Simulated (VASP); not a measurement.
# Ti2Co (Fd-3m) in VASP: single point with r2SCAN

Aim: the single point of Ti2Co with r2SCAN.

Program: VASP 6.6.1. These are calculated values, not measurements. Logs are shortened: lines on timing, memory, paths and dates and some standing lists are left out, and cuts for length are marked.

**1. The cell of the first run**

Symmetry: Fd-3m, No. 227, cubic system. The conventional cell has a = 6.986 Å, b = 6.986 Å, c = 6.986 Å, α = 90.00°, β = 90.00°, γ = 90.00°. Ti (site symmetry -3m) has 6 Ti at 2.47 Å and 6 Co at 2.90 Å within 3.3 Å. Co (site symmetry -43m) has 12 Ti at 2.90 Å and 4 Co at 3.03 Å within 3.8 Å.

**2. Single point, r2SCAN, collinear spin, ferromagnetic start (equal strain along all axes, cell held: -2.0 %)**

The input, POSCAR:

```
Ti2Co
1.0
    0.0000000000      3.4931704139      3.4931704139
    3.4931704139      0.0000000000      3.4931704139
    3.4931704139      3.4931704139      0.0000000000
Ti Co
4 2
Direct
    0.1250000000      0.1250000000      0.1250000000
    0.6250000000      0.1250000000      0.1250000000
    0.1250000000      0.1250000000      0.6250000000
    0.1250000000      0.6250000000      0.1250000000
    0.5000000000      0.5000000000      0.5000000000
    0.7500000000      0.7500000000      0.7500000000
```

The input, INCAR.step1:

```
PREC     = Accurate       # precision mode
ENCUT    = 520            # plane-wave cutoff, eV
ISMEAR   = 0              # smearing method
SIGMA    = 0.1            # smearing width, eV
LREAL    = False          # projectors in reciprocal space
LASPH    = True           # aspherical terms in the spheres
NELM     = 150            # most SCF steps
ISPIN    = 2              # spin polarisation
MAGMOM   = 0.41 0.41 0.41 0.41 1.94 1.94 # initial moments
LMAXMIX  = 4              # l up to which the mixer works
NBANDS   = 46             # bands
GGA      = PE             # functional
ALGO     = Normal         # electronic algorithm
EDIFF    = 1E-4           # SCF threshold, eV
LWAVE    = True           # write WAVECAR
LCHARG   = False          # write CHGCAR
```

The input, INCAR.step2:

```
PREC     = Accurate       # precision mode
ENCUT    = 520            # plane-wave cutoff, eV
EDIFF    = 1E-6           # SCF threshold, eV
ISMEAR   = 0              # smearing method
SIGMA    = 0.1            # smearing width, eV
LREAL    = False          # projectors in reciprocal space
LASPH    = True           # aspherical terms in the spheres
NELM     = 150            # most SCF steps
ALGO     = Normal         # electronic algorithm
ISIF     = 2              # what is computed and relaxed
LWAVE    = False          # write WAVECAR
LCHARG   = False          # write CHGCAR
ISPIN    = 2              # spin polarisation
MAGMOM   = 0.41 0.41 0.41 0.41 1.94 1.94 # initial moments
LORBIT   = 11             # projections on sites
LMAXMIX  = 4              # l up to which the mixer works
METAGGA  = R2SCAN         # meta-GGA
LMIXTAU  = True         
NBANDS   = 46             # bands
ISTART   = 1
```

The input, KPOINTS:

```
regular mesh
0
Gamma
  10 10 10
```

Potentials or basis: VASP PAW PBE potentials, release 64 (Ti_sv, Co).

Launch:

```bash
$ cat potpaw_PBE.64/Ti_sv/POTCAR potpaw_PBE.64/Co/POTCAR > POTCAR
$ cp INCAR.step1 INCAR
$ mpirun -np 1 vasp_std > vasp.out
$ cp INCAR.step2 INCAR
$ mpirun -np 1 vasp_std > vasp.out
```

OUTCAR:

```text
PREC = Accurate
   ENCUT = 520
   EDIFF = 1E-6
   ISMEAR = 0
   LREAL = False
   LASPH = True
   NELM = 150
   ISIF = 2
   ISPIN = 2
   LORBIT = 11
   METAGGA = R2SCAN
   ISTART = 1

 ion  position               nearest neighbor table
   1  0.125  0.125  0.125-   2 2.47   3 2.47   4 2.47   3 2.47   4 2.47   2 2.47   6 2.90   5 2.90
                             6 2.90   5 2.90   6 2.90   5 2.90
   2  0.625  0.125  0.125-   1 2.47   3 2.47   4 2.47   1 2.47   3 2.47   4 2.47   5 2.90   6 2.90
                             5 2.90   5 2.90   6 2.90   6 2.90
   3  0.125  0.125  0.625-   1 2.47   1 2.47   2 2.47   4 2.47   4 2.47   2 2.47   6 2.90   5 2.90
                             6 2.90   5 2.90   6 2.90   5 2.90
   4  0.125  0.625  0.125-   1 2.47   3 2.47   1 2.47   2 2.47   3 2.47   2 2.47   5 2.90   6 2.90
                             5 2.90   6 2.90   6 2.90   5 2.90
   5  0.500  0.500  0.500-   1 2.90   3 2.90   4 2.90   1 2.90   2 2.90   3 2.90   1 2.90   2 2.90
                             4 2.90   2 2.90   3 2.90   4 2.90   6 3.03   6 3.03   6 3.03   6 3.03
   6  0.750  0.750  0.750-   2 2.90   3 2.90   4 2.90   1 2.90   2 2.90   4 2.90   1 2.90   2 2.90
                             3 2.90   1 2.90   3 2.90   4 2.90   5 3.03   5 3.03   5 3.03   5 3.03

  LATTYP: Found a face centered cubic cell.
 ALAT       =     6.9863408278

  Lattice vectors:

 A1 = (   0.0000000000,   3.4931704139,   3.4931704139)
 A2 = (   3.4931704139,   0.0000000000,   3.4931704139)
 A3 = (   3.4931704139,   3.4931704139,   0.0000000000)

Analysis of symmetry for initial positions (statically):
=====================================================================
 Subroutine PRICEL returns:
 Original cell was already a primitive cell.

 Routine SETGRP: Setting up the symmetry group for a
 face centered cubic supercell.

 Subroutine GETGRP returns: Found 48 space group operations
 (whereof 24 operations were pure point group operations)
 out of a pool of 48 trial point group operations.

The static configuration has the point symmetry T_d .
 The point group associated with its full space group is O_h .

Analysis of symmetry for dynamics (positions and initial velocities):
=====================================================================
 Subroutine PRICEL returns:
 Original cell was already a primitive cell.

 Routine SETGRP: Setting up the symmetry group for a
 face centered cubic supercell.

 Subroutine GETGRP returns: Found 48 space group operations
 (whereof 24 operations were pure point group operations)
 out of a pool of 48 trial point group operations.

The dynamic configuration has the point symmetry T_d .
 The point group associated with its full space group is O_h .

Analysis of structural, dynamic, and magnetic symmetry:
=====================================================================
 Subroutine PRICEL returns:
 Original cell was already a primitive cell.

 Routine SETGRP: Setting up the symmetry group for a
 face centered cubic supercell.

 Subroutine GETGRP returns: Found 48 space group operations
 (whereof 24 operations were pure point group operations)
 out of a pool of 48 trial point group operations.

The overall configuration has the point symmetry T_d .
 The point group associated with its full space group is O_h .

 Subroutine INISYM returns: Found 48 space group operations
 (whereof 24 operations are pure point group operations),
 and found     1 'primitive' translations

----------------------------------------------------------------------------------------

                                     Primitive cell

  volume of cell :      85.2490

  direct lattice vectors                    reciprocal lattice vectors
     0.000000000  3.493170414  3.493170414    -0.143136446  0.143136446  0.143136446
     3.493170414  0.000000000  3.493170414     0.143136446 -0.143136446  0.143136446
     3.493170414  3.493170414  0.000000000     0.143136446  0.143136446 -0.143136446

  length of vectors
     4.940088975  4.940088975  4.940088975     0.247919598  0.247919598  0.247919598

  position of ions in fractional coordinates (direct lattice)
     0.125000000  0.125000000  0.125000000
     0.625000000  0.125000000  0.125000000
     0.125000000  0.125000000  0.625000000
     0.125000000  0.625000000  0.125000000
     0.500000000  0.500000000  0.500000000
     0.750000000  0.750000000  0.750000000

  ion indices of the primitive-cell ions
   primitive index   ion index
                 1           1
                 2           2
                 3           3
[... 62 lines left out ...]
   ions per type =               4   2
   NGX,Y,Z   is equivalent  to a cutoff of  13.46, 13.46, 13.46 a.u.
   NGXF,Y,Z  is equivalent  to a cutoff of  26.92, 26.92, 26.92 a.u.
 SYSTEM =  unknown system
   PREC   = accura    normal or accurate (medium, high low for compatibility)
   ISTART =      1    job   : 0-new  1-cont  2-samecut
   ICHARG =      0    charge: 1-file 2-atom 10-const
   ISPIN  =      2    spin polarized calculation?
   LNONCOLLINEAR =      F non collinear calculations
   LSORBIT =      F    spin-orbit coupling
   LASPH  =      T    aspherical Exc in radial PAW
   ENCUT  =  520.0 eV  38.22 Ry    6.18 a.u.   9.19  9.19  9.19*2*pi/ulx,y,z
   NELM   =    150;   NELMIN=  2; NELMDL=  0     # of ELM steps
   EDIFF  = 0.1E-05   stopping-criterion for ELM
   LREAL  =      F    real-space projection
   EDIFFG = 0.1E-04   stopping-criterion for IOM
   NSW    =      0    number of steps for IOM
   IBRION =     -1    ionic relax: 0-MD 1-quasi-New 2-CG
   NFREE  =      0    steps in history (QN), initial steepest desc. (CG)
   ISIF   =      2    stress and relaxation
   ISYM   =      2    0-nonsym 1-usesym 2-fastsym
   POTIM  = 0.5000    time-step for ionic-motion
   TEBEG  =    0.0;   TEEND  =   0.0 temperature during run
   PSTRESS=    0.0 pullay stress
   NELECT =      66.0000    total number of electrons
   NUPDOWN=      -1.0000    fix difference up-down
   EMIN   =  10.00;   EMAX   =-10.00  energy-range for DOS
   EFERMI =   0.00;   METHOD = LEGACY
   ISMEAR =     0;   SIGMA  =   0.10  broadening in eV -4-tet -1-fermi 0-gaus
   EFERMI_NEDOS =   21; number of points for ismear=-14 and -15
   IALGO  =     38    algorithm
   IMIX   =      4    mixing-type and parameters
     AMIX     =   0.40;   BMIX     =  1.00
     AMIX_MAG =   1.60;   BMIX_MAG =  1.00
  volume/ion in A,a.u.               =      14.21        95.88
  Fermi-wavevector in a.u.,A,eV,Ry     =   1.503233  2.840699 30.745224  2.259710
  Thomas-Fermi vector in A             =   2.614370
   LORBIT       =     11    0 simple, 1 ext, 2 COOP (PROOUT), +10 PAW based schemes
   METAGGA = R2SCAN    functional components
   LHFCALC =     F    Hartree Fock is set to
   AEXX    =    0.0000 exact exchange contribution
   IVDW    =     0    specifies the selected vdW correction
   LEPSILON=     F    determine dielectric tensor
   LRPA    =     F    only Hartree local field effects (RPA)
 spin polarized calculation
 Gauss-broadening in eV      SIGMA  =   0.10
  energy-cutoff  :      520.00
  volume of cell :       85.25
 maximum number of plane-waves:      2313
 NGX is ok and might be reduce to    40

 number of electron      65.9999978 magnetization       4.5736527

 Free energy of the ion-electron system (eV)
  ---------------------------------------------------
  ext. energy  EPLUGINS =         0.00000000
  ---------------------------------------------------
  free energy    TOTEN  =       -75.14886440 eV

  energy without entropy =      -75.12667147  energy(sigma->0) =      -75.13776794

 E-fermi :   9.1194     XC(G=0): -13.2424

 val. band max:        9.1089449084   @ k =  -0.4000   0.2000   0.0000
 cond. band min:       9.1200599335   @ k =  -0.4000   0.3000   0.0000
 fundamental gap:      0.0111150251
 Fermi energy:         9.1194457179

 spin component 1

 k-point     1 :       0.0000    0.0000    0.0000
  band No.  band energies     occupation
      1     -49.9257      1.00000
      2     -49.4096      1.00000
      3     -49.4096      1.00000
      4     -49.4096      1.00000
      5     -26.6631      1.00000
      6     -25.4656      1.00000
[... 1141 lines left out ...]
     44      11.8269      0.00000
     45      12.7791      0.00000

 [... further k-points ...]

 spin component 2

 k-point     1 :       0.0000    0.0000    0.0000
  band No.  band energies     occupation
      1     -49.4367      1.00000
      2     -48.9376      1.00000
      3     -48.9376      1.00000
      4     -48.9376      1.00000
      5     -26.0095      1.00000
      6     -24.9665      1.00000
[... 1141 lines left out ...]
     44      12.5687      0.00000
     45      13.0704      0.00000

 [... further k-points ...]

 [bands above 45 left out]

------------------------ aborting loop because EDIFF is reached ----------------------------------------

  FORCE on cell =-STRESS in cart. coord.  units (eV):
  Direction    XX          YY          ZZ          XY          YZ          ZX
  --------------------------------------------------------------------------------------
  -------------------------------------------------------------------------------------
  Total        4.0693099      4.0693099      4.0693099      0.0000000     -0.0000000      0.0000000
  in kB       76.4789713     76.4789713     76.4789713      0.0000000     -0.0000000      0.0000000
  external PRESSURE =      76.4789713 kB  Pullay stress =       0.0000000 kB

 VOLUME and BASIS-vectors are now :
 -----------------------------------------------------------------------------
  energy-cutoff  :      520.00
  volume of cell :       85.25
      direct lattice vectors                 reciprocal lattice vectors
     0.000000000  3.493170414  3.493170414    -0.143136446  0.143136446  0.143136446
     3.493170414  0.000000000  3.493170414     0.143136446 -0.143136446  0.143136446
     3.493170414  3.493170414  0.000000000     0.143136446  0.143136446 -0.143136446

 POSITION                                       TOTAL-FORCE (eV/Angst)
 -----------------------------------------------------------------------------------
      0.87329      0.87329      0.87329        -0.000000     -0.000000     -0.000000
      0.87329      2.61988      2.61988        -0.000000     -0.000000     -0.000000
      2.61988      2.61988      0.87329        -0.000000     -0.000000     -0.000000
      2.61988      0.87329      2.61988        -0.000000     -0.000000     -0.000000
      3.49317      3.49317      3.49317         0.000000      0.000000      0.000000
      5.23976      5.23976      5.23976         0.000000     -0.000000      0.000000
 -----------------------------------------------------------------------------------
    total drift:                                0.000000     -0.000000      0.000000

  FREE ENERGIE OF THE ION-ELECTRON SYSTEM (eV)
  ---------------------------------------------------
  free  energy   TOTEN  =       -75.1488644044 eV

  energy  without entropy=      -75.1266714718  energy(sigma->0) =      -75.13776794

 total charge

# of ion       s       p       d       tot
------------------------------------------
    1        2.282   6.140   2.160  10.582
    2        2.282   6.140   2.160  10.582
    3        2.282   6.140   2.160  10.582
    4        2.282   6.140   2.160  10.582
    5        0.443   0.439   7.107   7.989
    6        0.443   0.439   7.107   7.989
--------------------------------------------------
tot         10.014  25.439  22.853  58.306

 magnetization (x)

# of ion       s       p       d       tot
------------------------------------------
    1        0.007  -0.007   0.410   0.410
    2        0.007  -0.007   0.410   0.410
    3        0.007  -0.007   0.410   0.410
    4        0.007  -0.007   0.410   0.410
    5        0.015  -0.028   1.626   1.612
    6        0.015  -0.028   1.626   1.612
--------------------------------------------------
tot          0.058  -0.084   4.893   4.866
```

Wall time 45 min (1 thread of Oxide Virtual Turin-like, shared host); peak memory 0.46 GiB.

What came out:

```
Free energy                                           : -75.1489 eV
Pressure                                              : 7.6 GPa
Net moment                                            : 4.57 μB per cell
Site moments                                          : Ti +0.41; Co +1.61 μB
Valence electrons inside the program's atomic spheres : Ti 10.58; Co 7.99
```

Levels at points of the mesh, in eV from the Fermi level:
Spin up:
```tsv
k point	band 33	band 34	band 35	band 36	band 37	band 38
(0.00, 0.00, 0.00)	-1.03	-1.03	-0.78	-0.78	3.46	3.59
(0.50, 0.00, 0.00)	-0.37	-0.37	0.20	0.20	0.53	0.85
(0.50, 0.50, 0.00)	-0.36	-0.36	-0.29	-0.29	1.02	1.02
```
Spin down:
```
           k point  band 28  band 29  band 30  band 31  band 32  band 33  band 34  band 35
(0.00, 0.00, 0.00)    -0.70    -0.47    -0.47    -0.47     0.57     0.57     0.83     0.83
(0.50, 0.00, 0.00)    -0.80    -0.25    -0.25     0.01     0.16     0.16     0.34     0.85
(0.50, 0.50, 0.00)    -1.16    -0.95    -0.95     0.24     0.24     0.71     0.71     1.34
```

Caveat: the cell differs from its parent crystal (equal strain along all axes, cell held: -2.0 %); the cell stands under pressure; the PAW data sets were made with another functional, which shifts forces and pressure a little.
